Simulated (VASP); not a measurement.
# Na (P6_3/mmc) in VASP: notebook

Na is run at these levels: PBE; tasks: single point.

All numbers are computed with VASP 6.6.1; they aren't measurements. Logs are shortened: lines on timing, memory, paths and dates and some standing lists are left out, and cuts for length are marked.

**1. The cell of the first run**

It takes space group P6_3/mmc (No. 194, hexagonal). Conventional cell: a = 3.861 Å, b = 3.861 Å, c = 6.154 Å, α = 90.00°, β = 90.00°, γ = 120.00°. Na (site symmetry -6m2) has 12 Na at 3.80 to 3.86 Å within 5.0 Å.

This isn't the form of Na at room conditions, which is bcc.

**2. Single point, PBE (strain +0.025 along x and y, +0.000 along z)**

INCAR

```
PREC = Accurate
ENCUT = 520
EDIFF = 1E-6
ISMEAR = 0
SIGMA = 0.15
LREAL = False
LASPH = True
NELM = 60
ALGO = Fast
ISIF = 2
LWAVE = False
LCHARG = False
GGA = PE
NBANDS = 14
```

KPOINTS

```
Automatic mesh
0
Gamma
  15 15 8
```

POSCAR

```
Na
1.0
    3.8611760225      0.0000000000      0.0000000000
   -1.9305880113      3.3438765240      0.0000000000
    0.0000000000      0.0000000000      6.1540000000
Na
2
Direct
    0.3333333333      0.6666666667      0.2500000000
    0.6666666667      0.3333333333      0.7500000000
```

Potentials or basis: VASP PAW PBE potentials, release 64 (Na_pv).

Command:

```console
$ cat potpaw_PBE.64/Na_pv/POTCAR > POTCAR
$ mpirun -np 1 vasp_std > vasp.out
```

OUTCAR:

```text
PREC = Accurate
   ENCUT = 520
   EDIFF = 1E-6
   ISMEAR = 0
   LREAL = False
   LASPH = True
   NELM = 60
   ISIF = 2
   GGA = PE

 ion  position               nearest neighbor table
   1  0.333  0.667  0.250-
   2  0.667  0.333  0.750-

  LATTYP: Found a hexagonal cell.
 ALAT       =     3.8611760225
 C/A-ratio  =     1.5938149321

  Lattice vectors:

 A1 = (   3.8611760225,   0.0000000000,   0.0000000000)
 A2 = (  -1.9305880113,   3.3438765240,   0.0000000000)
 A3 = (   0.0000000000,   0.0000000000,   6.1540000000)

Analysis of symmetry for initial positions (statically):
=====================================================================
 Subroutine PRICEL returns:
 Original cell was already a primitive cell.

 Routine SETGRP: Setting up the symmetry group for a
 hexagonal supercell.

 Subroutine GETGRP returns: Found 24 space group operations
 (whereof 12 operations were pure point group operations)
 out of a pool of 24 trial point group operations.

The static configuration has the point symmetry D_3d.
 The point group associated with its full space group is D_6h.

Analysis of symmetry for dynamics (positions and initial velocities):
=====================================================================
 Subroutine PRICEL returns:
 Original cell was already a primitive cell.

 Routine SETGRP: Setting up the symmetry group for a
 hexagonal supercell.

 Subroutine GETGRP returns: Found 24 space group operations
 (whereof 12 operations were pure point group operations)
 out of a pool of 24 trial point group operations.

The dynamic configuration has the point symmetry D_3d.
 The point group associated with its full space group is D_6h.

 Subroutine INISYM returns: Found 24 space group operations
 (whereof 12 operations are pure point group operations),
 and found     1 'primitive' translations

----------------------------------------------------------------------------------------

                                     Primitive cell

  volume of cell :      79.4561

  direct lattice vectors                    reciprocal lattice vectors
     3.861176023  0.000000000  0.000000000     0.258988452  0.149527052  0.000000000
    -1.930588011  3.343876524  0.000000000     0.000000000  0.299054105  0.000000000
     0.000000000  0.000000000  6.154000000     0.000000000  0.000000000  0.162495938

  length of vectors
     3.861176023  3.861176023  6.154000000     0.299054105  0.299054105  0.162495938

  position of ions in fractional coordinates (direct lattice)
     0.333333333  0.666666667  0.250000000
     0.666666667  0.333333333  0.750000000

  ion indices of the primitive-cell ions
   primitive index   ion index
                 1           1
                 2           2

----------------------------------------------------------------------------------------

 KPOINTS: Automatic mesh

Automatic generation of k-mesh.
 Grid dimensions read from file:
 generate k-points for:   15   15    8

 Generating k-lattice:

  Cartesian coordinates                     Fractional coordinates (reciprocal lattice)
     0.017265897  0.009968470  0.000000000     0.066666667  0.000000000  0.000000000
     0.000000000  0.019936940  0.000000000     0.000000000  0.066666667  0.000000000
     0.000000000  0.000000000  0.020311992     0.000000000  0.000000000  0.125000000

  Length of vectors
     0.019936940  0.019936940  0.020311992

  Shift w.r.t. Gamma in fractional coordinates (k-lattice)
     0.000000000  0.000000000  0.000000000

 Subroutine IBZKPT returns following result:
 ===========================================

 Found    135 irreducible k-points:

 Following reciprocal coordinates:
            Coordinates               Weight
  0.000000  0.000000  0.000000      1.000000
  0.066667  0.000000  0.000000      6.000000
  0.133333  0.000000  0.000000      6.000000
  0.200000  0.000000  0.000000      6.000000
  0.266667  0.000000  0.000000      6.000000
  0.333333  0.000000  0.000000      6.000000
[... 16 lines left out ...]
  0.333333  0.200000  0.000000     12.000000
  0.400000  0.200000  0.000000      6.000000
 [... further k-points ...]
   k-points           NKPTS =    135   k-points in BZ     NKDIM =    135   number of bands    NBANDS=     14
   number of dos      NEDOS =    301   number of ions     NIONS =      2
   total plane-waves  NPLWV =  43200
   dimension x,y,z NGX =    30 NGY =   30 NGZ =   48
   dimension x,y,z NGXF=    60 NGYF=   60 NGZF=   96
   ions per type =               2
   NGX,Y,Z   is equivalent  to a cutoff of  12.92, 12.92, 12.97 a.u.
   NGXF,Y,Z  is equivalent  to a cutoff of  25.83, 25.83, 25.93 a.u.
 SYSTEM =  unknown system
   PREC   = accura    normal or accurate (medium, high low for compatibility)
   ISTART =      0    job   : 0-new  1-cont  2-samecut
   ICHARG =      2    charge: 1-file 2-atom 10-const
   ISPIN  =      1    spin polarized calculation?
   LNONCOLLINEAR =      F non collinear calculations
   LSORBIT =      F    spin-orbit coupling
   LASPH  =      T    aspherical Exc in radial PAW
   ENCUT  =  520.0 eV  38.22 Ry    6.18 a.u.   7.18  7.18 11.44*2*pi/ulx,y,z
   NELM   =     60;   NELMIN=  2; NELMDL= -5     # of ELM steps
   EDIFF  = 0.1E-05   stopping-criterion for ELM
   LREAL  =      F    real-space projection
   EDIFFG = 0.1E-04   stopping-criterion for IOM
   NSW    =      0    number of steps for IOM
   IBRION =     -1    ionic relax: 0-MD 1-quasi-New 2-CG
   NFREE  =      0    steps in history (QN), initial steepest desc. (CG)
   ISIF   =      2    stress and relaxation
   ISYM   =      2    0-nonsym 1-usesym 2-fastsym
   POTIM  = 0.5000    time-step for ionic-motion
   TEBEG  =    0.0;   TEEND  =   0.0 temperature during run
   PSTRESS=    0.0 pullay stress
   NELECT =      14.0000    total number of electrons
   NUPDOWN=      -1.0000    fix difference up-down
   EMIN   =  10.00;   EMAX   =-10.00  energy-range for DOS
   EFERMI =   0.00;   METHOD = LEGACY
   ISMEAR =     0;   SIGMA  =   0.15  broadening in eV -4-tet -1-fermi 0-gaus
   EFERMI_NEDOS =   21; number of points for ismear=-14 and -15
   IALGO  =     68    algorithm
   IMIX   =      4    mixing-type and parameters
     AMIX     =   0.40;   BMIX     =  1.00
     AMIX_MAG =   1.60;   BMIX_MAG =  1.00
  volume/ion in A,a.u.               =      39.73       268.10
  Fermi-wavevector in a.u.,A,eV,Ry     =   0.917787  1.734365 11.460627  0.842332
  Thomas-Fermi vector in A             =   2.042795
   LORBIT       =      0    0 simple, 1 ext, 2 COOP (PROOUT), +10 PAW based schemes
   GGA     = PE    functional components
   LHFCALC =     F    Hartree Fock is set to
   AEXX    =    0.0000 exact exchange contribution
   IVDW    =     0    specifies the selected vdW correction
   LEPSILON=     F    determine dielectric tensor
   LRPA    =     F    only Hartree local field effects (RPA)
 non-spin polarized calculation
 RMM-DIIS sequential band-by-band and
 Gauss-broadening in eV      SIGMA  =   0.15
  energy-cutoff  :      520.00
  volume of cell :       79.46
 maximum number of plane-waves:      2166
 NGX is ok and might be reduce to    30

 number of electron      13.9999996 magnetization

 Free energy of the ion-electron system (eV)
  ---------------------------------------------------
  ext. energy  EPLUGINS =         0.00000000
  ---------------------------------------------------
  free energy    TOTEN  =        -2.61879154 eV

  energy without entropy =       -2.60642478  energy(sigma->0) =       -2.61260816

 E-fermi :   0.1455     XC(G=0):  -6.3240

 val. band max:        0.1397681718   @ k =   0.4000   0.0667   0.3750
 cond. band min:       0.1550714132   @ k =   0.4000  -0.0000   0.5000
 fundamental gap:      0.0153032414
 Fermi energy:         0.1454825818

 k-point     1 :       0.0000    0.0000    0.0000
  band No.  band energies     occupation
      1     -24.8449      2.00000
      2     -24.8201      2.00000
      3     -24.8201      2.00000
      4     -24.8160      2.00000
      5     -24.8156      2.00000
      6     -24.8156      2.00000
      7      -2.9994      2.00000
      8       0.7920      0.00000
      9       1.1703      0.00000
     10       9.5460      0.00000
     11       9.5460      0.00000
     12       9.7987      0.00000
     13       9.7987      0.00000
     14      10.1989      0.00000

 k-point     2 :       0.0667    0.0000    0.0000
  band No.  band energies     occupation
      1     -24.8445      2.00000
      2     -24.8209      2.00000
      3     -24.8203      2.00000
      4     -24.8165      2.00000
      5     -24.8162      2.00000
      6     -24.8158      2.00000
      7      -2.9377      2.00000
      8       0.8471      0.00000
      9       1.2305      0.00000
     10       8.3088      0.00000
     11       8.9444      0.00000
     12       9.4116      0.00000
     13      10.4835      0.00000
     14      10.9799      0.00000

 k-point     3 :       0.1333    0.0000    0.0000
  band No.  band energies     occupation
      1     -24.8434      2.00000
      2     -24.8231      2.00000
      3     -24.8211      2.00000
      4     -24.8188      2.00000
      5     -24.8167      2.00000
      6     -24.8161      2.00000
      7      -2.7530      2.00000
      8       1.0128      0.00000
      9       1.4097      0.00000
     10       6.8581      0.00000
     11       8.3310      0.00000
     12       8.6925      0.00000
     13      10.2284      0.00000
     14      10.9703      0.00000
[... 324 lines left out ...]
 k-point    23 :       0.3333    0.2000    0.0000
  band No.  band energies     occupation
      1     -24.8364      2.00000
      2     -24.8327      2.00000
      3     -24.8317      2.00000
      4     -24.8284      2.00000
      5     -24.8240      2.00000
      6     -24.8229      2.00000
      7      -0.0538      1.93973
      8       1.6650      0.00000
      9       3.2308      0.00000
     10       3.5137      0.00000
     11       4.3666      0.00000
     12       5.1940      0.00000
     13       6.1548      0.00000
     14       6.8882      0.00000

 k-point    24 :       0.4000    0.2000    0.0000
  band No.  band energies     occupation
      1     -24.8370      2.00000
      2     -24.8325      2.00000
      3     -24.8307      2.00000
      4     -24.8293      2.00000
      5     -24.8249      2.00000
      6     -24.8232      2.00000
      7       0.7187      0.00000
      8       0.8008      0.00000
      9       3.2246      0.00000
     10       4.2680      0.00000
     11       4.3267      0.00000
     12       4.7260      0.00000
     13       5.6411      0.00000
     14       6.8305      0.00000

 [... further k-points ...]

------------------------ aborting loop because EDIFF is reached ----------------------------------------

  FORCE on cell =-STRESS in cart. coord.  units (eV):
  Direction    XX          YY          ZZ          XY          YZ          ZX
  --------------------------------------------------------------------------------------
  -------------------------------------------------------------------------------------
  Total       -0.2519987     -0.2519987     -0.1803063      0.0000000      0.0000000      0.0000000
  in kB       -5.0813787     -5.0813787     -3.6357519      0.0000000      0.0000000      0.0000000
  external PRESSURE =      -4.5995031 kB  Pullay stress =       0.0000000 kB

 VOLUME and BASIS-vectors are now :
 -----------------------------------------------------------------------------
  energy-cutoff  :      520.00
  volume of cell :       79.46
      direct lattice vectors                 reciprocal lattice vectors
     3.861176023  0.000000000  0.000000000     0.258988452  0.149527052  0.000000000
    -1.930588011  3.343876524  0.000000000     0.000000000  0.299054105  0.000000000
     0.000000000  0.000000000  6.154000000     0.000000000  0.000000000  0.162495938

 POSITION                                       TOTAL-FORCE (eV/Angst)
 -----------------------------------------------------------------------------------
     -0.00000      2.22925      1.53850         0.000000      0.000000      0.000000
      1.93059      1.11463      4.61550        -0.000000      0.000000     -0.000000
 -----------------------------------------------------------------------------------
    total drift:                               -0.000000      0.000000      0.000000

  FREE ENERGIE OF THE ION-ELECTRON SYSTEM (eV)
  ---------------------------------------------------
  free  energy   TOTEN  =        -2.6187915386 eV

  energy  without entropy=       -2.6064247776  energy(sigma->0) =       -2.61260816
```

It took 2 min on 1 thread of Oxide Virtual Turin-like, shared host; peak memory 0.23 GiB.

Results:

| Quantity | Value |
| --- | --- |
| Free energy | -2.6188 eV |
| Pressure | -0.5 GPa |
| Band gap on the k mesh | zero (bands 7 and 8 overlap by 4.08 eV) |

Caveat: the cell differs from its parent crystal (strain +0.025 along x and y, +0.000 along z).

**3. Single point, PBE (strain +0.050 along x and y, -0.025 along z)**

INCAR

```
SYSTEM = Na
PREC = Accurate ; ENCUT = 520
EDIFF = 1E-6 ; ISMEAR = 0
SIGMA = 0.15 ; LREAL = .FALSE.
LASPH = .TRUE. ; NELM = 100
ALGO = Fast ; ISIF = 2
LWAVE = .FALSE. ; LCHARG = .FALSE.
GGA = PE ; NBANDS = 14
```

KPOINTS

```
regular mesh
0
G
  15 15 8
  0 0 0
```

POSCAR

```
Na
1.0
    3.9553510475      0.0000000000      0.0000000000
   -1.9776755237      3.4254344880      0.0000000000
    0.0000000000      0.0000000000      6.0001500000
Na
2
Direct
    0.3333333333      0.6666666667      0.2500000000
    0.6666666667      0.3333333333      0.7500000000
```

Potentials or basis: VASP PAW PBE potentials, release 64 (Na_pv).

Command:

```console
$ cat potpaw_PBE.64/Na_pv/POTCAR > POTCAR
$ mpirun -np 1 vasp_std > vasp.out
```

It took 1.8 min on 1 thread of Oxide Virtual Turin-like, shared host; peak memory 0.23 GiB.

It converged, with:

| Quantity | Value |
| --- | --- |
| Free energy | -2.6075 eV |
| Pressure | -0.6 GPa |
| Band gap on the k mesh | zero (bands 7 and 8 overlap by 3.88 eV) |

Stress tensor (GPa, compression positive):
```
-0.74  0.00  0.00
 0.00 -0.74  0.00
 0.00  0.00 -0.24
```

Levels at points of the mesh, in eV from the Fermi level:
```csv
k point,band 3,band 4,band 5,band 6,band 7,band 8,band 9,band 10,band 11,band 12
"(0.00, 0.00, 0.00)",-24.99,-24.98,-24.98,-24.98,-3.10,0.87,1.30,8.91,8.91,9.08
"(0.00, 0.00, 0.50)",-24.98,-24.98,-24.98,-24.98,-2.03,-2.03,6.02,6.02,9.55,9.55
```

Caveat: the cell differs from its parent crystal (strain +0.050 along x and y, -0.025 along z).

**4. Single point, PBE (strain +0.050 along x and y, +0.000 along z)**

INCAR

```
PREC     = Accurate       # precision mode
ENCUT    = 520            # plane-wave cutoff, eV
EDIFF    = 1E-6           # SCF threshold, eV
ISMEAR   = 0              # smearing method
SIGMA    = 0.15           # smearing width, eV
LREAL    = False          # projectors in reciprocal space
LASPH    = True           # aspherical terms in the spheres
NELM     = 60             # most SCF steps
ALGO     = Fast           # electronic algorithm
ISIF     = 2              # what is computed and relaxed
LWAVE    = False          # write WAVECAR
LCHARG   = True           # write CHGCAR
GGA      = PE             # functional
LELF     = True           # ELF
LVHAR    = True         
NBANDS   = 14             # bands
```

KPOINTS

```
Automatic mesh
0
Gamma
  15 15 8
```

Edit POSCAR of step 3 so:

```diff
@@ -4,3 +4,3 @@
    -1.9776755237      3.4254344880      0.0000000000
-    0.0000000000      0.0000000000      6.0001500000
+    0.0000000000      0.0000000000      6.1540000000
 Na
```

Command:

```console
$ cat potpaw_PBE.64/Na_pv/POTCAR > POTCAR
$ mpirun -np 1 vasp_std > vasp.out
```

Wall time 2.5 min (1 thread of Oxide Virtual Turin-like, shared host); peak memory 0.23 GiB.

Results (log left out):

| Quantity | Value |
| --- | --- |
| Free energy | -2.6025 eV |
| Pressure | -0.7 GPa |
| Band gap on the k mesh | zero (bands 7 and 8 overlap by 3.89 eV) |

Stress tensor (GPa, compression positive):
```
-0.81  0.00  0.00
 0.00 -0.81  0.00
 0.00  0.00 -0.52
```

Levels at points of the mesh, in eV from the Fermi level:
```csv
k point,band 4,band 5,band 6,band 7,band 8,band 9,band 10,band 11
"(0.00, 0.00, 0.00)",-25.00,-25.00,-25.00,-3.05,0.75,1.12,8.97,8.97
"(0.00, 0.00, 0.50)",-25.00,-25.00,-25.00,-2.03,-2.03,5.65,5.65,9.59
```

Caveat: the cell differs from its parent crystal (strain +0.050 along x and y, +0.000 along z).

(Continued in part 2 of 3.)

The gap in the log of VASP goes by the Fermi energy; the results here count the filled bands.